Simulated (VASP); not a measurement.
# Be5Te2 (R-3m) in VASP: single point with PBE

Aim: the single point of Be5Te2 with PBE.

Program: VASP 6.6.1. These are calculated values, not measurements. Logs are shortened: lines on timing, memory, paths and dates and some standing lists are left out, and cuts for length are marked.

## 1. The cell of the first run

It takes space group R-3m (No. 166, trigonal). Conventional cell: a = 3.864 Å, b = 3.864 Å, c = 29.200 Å, α = 90.00°, β = 90.00°, γ = 120.00°. Be (site symmetry 3m) has 3 Te at 2.35 Å within 3.1 Å. Within 3.0 Å of Be (site symmetry -3m) lie 6 Be at 2.24 Å. Be (site symmetry 3m) has 6 Be at 2.24 to 2.26 Å and 1 Te at 2.66 Å within 3.0 Å. Te (site symmetry 3m) has 4 Be at 2.35 to 2.66 Å within 3.1 Å.

## 2. Single point, PBE

File INCAR:

```
SYSTEM = Be5Te2
PREC = Accurate ; ENCUT = 500
EDIFF = 1E-6 ; ISMEAR = 0
SIGMA = 0.1 ; LREAL = .False.
LASPH = .True. ; NELM = 120
ALGO = Normal ; ISIF = 2
LWAVE = .False. ; LCHARG = .False.
GGA = PE ; NBANDS = 20
GGA_COMPAT = .False. ; KPAR = 8
```

File KPOINTS:

```
regular mesh
0
Gamma
  12 12 12
  0 0 0
```

File POSCAR:

```
Be5Te2
1.0
    1.9319054436      1.1153861279      9.7331949718
   -1.9319054436      1.1153861279      9.7331949718
    0.0000000000     -2.2307722559      9.7331949718
Be Te
5 2
Direct
    0.2891880517      0.2891880517      0.2891880517
    0.7108119483      0.7108119483      0.7108119483
    0.5000000000      0.5000000000      0.5000000000
    0.8398705543      0.8398705543      0.8398705543
    0.1601294457      0.1601294457      0.1601294457
    0.0691316083      0.0691316083      0.0691316083
    0.9308683917      0.9308683917      0.9308683917
```

Potentials or basis: VASP PAW PBE potentials, release 64 (Be, Te).

Command:

```console
> cat potpaw_PBE.64/Be/POTCAR potpaw_PBE.64/Te/POTCAR > POTCAR
> mpirun -np 8 vasp_std > vasp.out
```

OUTCAR:

```text
SYSTEM = Be5Te2
   PREC = Accurate
   ENCUT = 500
   EDIFF = 1E-6
   ISMEAR = 0
   LREAL = .False.
   LASPH = .True.
   NELM = 120
   ISIF = 2
   GGA = PE

 ion  position               nearest neighbor table
   1  0.289  0.289  0.289-   7 2.35   7 2.35   7 2.35
   2  0.711  0.711  0.711-   6 2.35   6 2.35   6 2.35
   3  0.500  0.500  0.500-   5 2.24   5 2.24   4 2.24   4 2.24   5 2.24   4 2.24
   4  0.840  0.840  0.840-   3 2.24   3 2.24   3 2.24   5 2.26   5 2.26   5 2.26   7 2.66
   5  0.160  0.160  0.160-   3 2.24   3 2.24   3 2.24   4 2.26   4 2.26   4 2.26   6 2.66
   6  0.069  0.069  0.069-   2 2.35   2 2.35   2 2.35   5 2.66
   7  0.931  0.931  0.931-   1 2.35   1 2.35   1 2.35   4 2.66

  LATTYP: Found a trigonal (rhomboedric) cell.
 ALAT       =     9.9855610366
 COS(alpha) =     0.9251387996

  Lattice vectors:

 A1 = (   1.9319054436,   1.1153861279,   9.7331949718)
 A2 = (  -1.9319054436,   1.1153861279,   9.7331949718)
 A3 = (   0.0000000000,  -2.2307722559,   9.7331949718)

Analysis of symmetry for initial positions (statically):
=====================================================================
 Subroutine PRICEL returns:
 Original cell was already a primitive cell.

 Routine SETGRP: Setting up the symmetry group for a
 trigonal (rhombohedral) supercell.

 Subroutine GETGRP returns: Found 12 space group operations
 (whereof 12 operations were pure point group operations)
 out of a pool of 12 trial point group operations.

The static configuration has the point symmetry D_3d.

Analysis of symmetry for dynamics (positions and initial velocities):
=====================================================================
 Subroutine PRICEL returns:
 Original cell was already a primitive cell.

 Routine SETGRP: Setting up the symmetry group for a
 trigonal (rhombohedral) supercell.

 Subroutine GETGRP returns: Found 12 space group operations
 (whereof 12 operations were pure point group operations)
 out of a pool of 12 trial point group operations.

The dynamic configuration has the point symmetry D_3d.

 Subroutine INISYM returns: Found 12 space group operations
 (whereof 12 operations are pure point group operations),
 and found     1 'primitive' translations

----------------------------------------------------------------------------------------

                                     Primitive cell

  volume of cell :     125.8397

  direct lattice vectors                    reciprocal lattice vectors
     1.931905444  1.115386128  9.733194972     0.258811839  0.149425085  0.034247062
    -1.931905444  1.115386128  9.733194972    -0.258811839  0.149425085  0.034247062
     0.000000000 -2.230772256  9.733194972     0.000000000 -0.298850169  0.034247062

  length of vectors
     9.985561037  9.985561037  9.985561037     0.300806059  0.300806059  0.300806059

  position of ions in fractional coordinates (direct lattice)
     0.289188052  0.289188052  0.289188052
     0.710811948  0.710811948  0.710811948
     0.500000000  0.500000000  0.500000000
     0.839870554  0.839870554  0.839870554
     0.160129446  0.160129446  0.160129446
     0.069131608  0.069131608  0.069131608
     0.930868392  0.930868392  0.930868392

  ion indices of the primitive-cell ions
   primitive index   ion index
                 1           1
                 2           2
                 3           3
                 4           4
                 5           5
                 6           6
                 7           7

----------------------------------------------------------------------------------------

 KPOINTS: regular mesh

Automatic generation of k-mesh.
 Grid dimensions read from file:
 generate k-points for:   12   12   12

 Generating k-lattice:

  Cartesian coordinates                     Fractional coordinates (reciprocal lattice)
     0.021567653  0.012452090  0.002853922     0.083333333  0.000000000  0.000000000
    -0.021567653  0.012452090  0.002853922     0.000000000  0.083333333  0.000000000
     0.000000000 -0.024904181  0.002853922     0.000000000  0.000000000  0.083333333

  Length of vectors
     0.025067172  0.025067172  0.025067172

  Shift w.r.t. Gamma in fractional coordinates (k-lattice)
     0.000000000  0.000000000  0.000000000

 Subroutine IBZKPT returns following result:
 ===========================================

 Found    189 irreducible k-points:

 Following reciprocal coordinates:
            Coordinates               Weight
  0.000000  0.000000  0.000000      1.000000
  0.083333 -0.000000 -0.000000      6.000000
  0.166667 -0.000000 -0.000000      6.000000
  0.250000  0.000000 -0.000000      6.000000
  0.333333 -0.000000  0.000000      6.000000
  0.416667 -0.000000  0.000000      6.000000
[... 16 lines left out ...]
  0.500000  0.166667 -0.000000     12.000000
 -0.416667  0.166667  0.000000     12.000000
 [... further k-points ...]
   k-points           NKPTS =    189   k-points in BZ     NKDIM =    189   number of bands    NBANDS=     20
   number of dos      NEDOS =    301   number of ions     NIONS =      7
   total plane-waves  NPLWV = 512000
   dimension x,y,z NGX =    80 NGY =   80 NGZ =   80
   dimension x,y,z NGXF=   160 NGYF=  160 NGZF=  160
   ions per type =               5   2
   NGX,Y,Z   is equivalent  to a cutoff of  13.32, 13.32, 13.32 a.u.
   NGXF,Y,Z  is equivalent  to a cutoff of  26.64, 26.64, 26.64 a.u.
 SYSTEM =  Be5Te2
   PREC   = accura    normal or accurate (medium, high low for compatibility)
   ISTART =      0    job   : 0-new  1-cont  2-samecut
   ICHARG =      2    charge: 1-file 2-atom 10-const
   ISPIN  =      1    spin polarized calculation?
   LNONCOLLINEAR =      F non collinear calculations
   LSORBIT =      F    spin-orbit coupling
   LASPH  =      T    aspherical Exc in radial PAW
   ENCUT  =  500.0 eV  36.75 Ry    6.06 a.u.  18.21 18.21 18.21*2*pi/ulx,y,z
   NELM   =    120;   NELMIN=  2; NELMDL= -5     # of ELM steps
   EDIFF  = 0.1E-05   stopping-criterion for ELM
   LREAL  =      F    real-space projection
   EDIFFG = 0.1E-04   stopping-criterion for IOM
   NSW    =      0    number of steps for IOM
   IBRION =     -1    ionic relax: 0-MD 1-quasi-New 2-CG
   NFREE  =      0    steps in history (QN), initial steepest desc. (CG)
   ISIF   =      2    stress and relaxation
   ISYM   =      2    0-nonsym 1-usesym 2-fastsym
   POTIM  = 0.5000    time-step for ionic-motion
   TEBEG  =    0.0;   TEEND  =   0.0 temperature during run
   PSTRESS=    0.0 pullay stress
   NELECT =      22.0000    total number of electrons
   NUPDOWN=      -1.0000    fix difference up-down
   EMIN   =  10.00;   EMAX   =-10.00  energy-range for DOS
   EFERMI =   0.00;   METHOD = LEGACY
   ISMEAR =     0;   SIGMA  =   0.10  broadening in eV -4-tet -1-fermi 0-gaus
   EFERMI_NEDOS =   21; number of points for ismear=-14 and -15
   IALGO  =     38    algorithm
   IMIX   =      4    mixing-type and parameters
     AMIX     =   0.40;   BMIX     =  1.00
     AMIX_MAG =   1.60;   BMIX_MAG =  1.00
  volume/ion in A,a.u.               =      17.98       121.32
  Fermi-wavevector in a.u.,A,eV,Ry     =   0.915398  1.729851 11.401041  0.837953
  Thomas-Fermi vector in A             =   2.040134
   LORBIT       =      0    0 simple, 1 ext, 2 COOP (PROOUT), +10 PAW based schemes
   GGA     = PE    functional components
   LHFCALC =     F    Hartree Fock is set to
   AEXX    =    0.0000 exact exchange contribution
   IVDW    =     0    specifies the selected vdW correction
   LEPSILON=     F    determine dielectric tensor
   LRPA    =     F    only Hartree local field effects (RPA)
 non-spin polarized calculation
 Gauss-broadening in eV      SIGMA  =   0.10
  energy-cutoff  :      500.00
  volume of cell :      125.84
 maximum number of plane-waves:      3218
 NGX is ok and might be reduce to    80

 number of electron      22.0000000 magnetization

 Free energy of the ion-electron system (eV)
  ---------------------------------------------------
  ext. energy  EPLUGINS =         0.00000000
  ---------------------------------------------------
  free energy    TOTEN  =       -23.13757609 eV

  energy without entropy =      -23.12907973  energy(sigma->0) =      -23.13332791

 E-fermi :   5.2106     XC(G=0):  -9.1095

 val. band max:        5.1957673927   @ k =  -0.4167   0.5000   0.3333
 cond. band min:       5.2243651808   @ k =   0.4167  -0.0000   0.0000
 fundamental gap:      0.0285977881
 Fermi energy:         5.2105716366

 k-point     1 :       0.0000    0.0000    0.0000
  band No.  band energies     occupation
      1      -7.9130      2.00000
      2      -7.6155      2.00000
      3      -2.0135      2.00000
      4       0.8327      2.00000
      5       1.0893      2.00000
      6       3.5786      2.00000
[... 12 lines left out ...]
     19       8.3209      0.00000
     20       9.2406      0.00000

 k-point     2 :       0.0833   -0.0000   -0.0000
  band No.  band energies     occupation
      1      -7.8516      2.00000
      2      -7.5559      2.00000
      3      -1.9398      2.00000
      4       0.8440      2.00000
      5       1.1936      2.00000
      6       3.0461      2.00000
[... 12 lines left out ...]
     19       8.7611      0.00000
     20       9.3887      0.00000
[... 465 lines left out ...]
      3      -1.0263      2.00000
      4      -0.6366      2.00000
      5       0.0795      2.00000
      6       0.9572      2.00000
[... 12 lines left out ...]
     19      10.9746      0.00000
     20      11.4445      0.00000

 k-point    24 :      -0.4167    0.1667    0.0000
  band No.  band energies     occupation
      1      -6.5917      2.00000
      2      -6.3562      2.00000
      3      -1.2377      2.00000
      4      -0.8058      2.00000
      5       0.4279      2.00000
      6       0.8438      2.00000
[... 12 lines left out ...]
     19      10.8454      0.00000
     20      11.5512      0.00000

 [... further k-points ...]

------------------------ aborting loop because EDIFF is reached ----------------------------------------

  FORCE on cell =-STRESS in cart. coord.  units (eV):
  Direction    XX          YY          ZZ          XY          YZ          ZX
  --------------------------------------------------------------------------------------
  -------------------------------------------------------------------------------------
  Total        0.1657131      0.1657131      0.0392418      0.0000000     -0.0000000      0.0000000
  in kB        2.1098412      2.1098412      0.4996220      0.0000000     -0.0000000      0.0000000
  external PRESSURE =       1.5731015 kB  Pullay stress =       0.0000000 kB

 VOLUME and BASIS-vectors are now :
 -----------------------------------------------------------------------------
  energy-cutoff  :      500.00
  volume of cell :      125.84
      direct lattice vectors                 reciprocal lattice vectors
     1.931905444  1.115386128  9.733194972     0.258811839  0.149425085  0.034247062
    -1.931905444  1.115386128  9.733194972    -0.258811839  0.149425085  0.034247062
     0.000000000 -2.230772256  9.733194972     0.000000000 -0.298850169  0.034247062

 POSITION                                       TOTAL-FORCE (eV/Angst)
 -----------------------------------------------------------------------------------
      0.00000     -0.00000      8.44417        -0.000000     -0.000000      0.021285
      0.00000     -0.00000     20.75541        -0.000000      0.000000     -0.021285
      0.00000     -0.00000     14.59979         0.000000     -0.000000     -0.000000
      0.00000     -0.00000     24.52387        -0.000000      0.000000     -0.008684
      0.00000     -0.00000      4.67571        -0.000000     -0.000000      0.008684
      0.00000     -0.00000      2.01861        -0.000000     -0.000000      0.018156
      0.00000     -0.00000     27.18097        -0.000000      0.000000     -0.018156
 -----------------------------------------------------------------------------------
    total drift:                               -0.000000      0.000000     -0.000000

  FREE ENERGIE OF THE ION-ELECTRON SYSTEM (eV)
  ---------------------------------------------------
  free  energy   TOTEN  =       -23.1375760877 eV

  energy  without entropy=      -23.1290797320  energy(sigma->0) =      -23.13332791
```

It took 12 min on 8 MPI ranks of Intel Xeon Platinum 8488C (Sapphire Rapids), shared host; peak memory 1.2 GiB.

What came out:

* Free energy: -23.1376 eV
* Pressure: 0.2 GPa
* Largest force: 0.021 eV/Å
* Band gap on the k mesh: zero (bands 11 and 12 overlap by 2.37 eV)

Forces in eV/Å, atoms in the order of the input:
```
Be   0.000  0.000  0.021
Be   0.000  0.000 -0.021
Be   0.000  0.000  0.000
Be   0.000  0.000 -0.009
Be   0.000  0.000  0.009
Te   0.000  0.000  0.018
Te   0.000  0.000 -0.018
```

Stress tensor (GPa, compression positive):
```
0.21 0.00 0.00
0.00 0.21 0.00
0.00 0.00 0.05
```

Caveat: spin-orbit coupling is left out, which moves the levels of the heavy elements.

The gap in the log of VASP goes by the Fermi energy; the results here count the filled bands.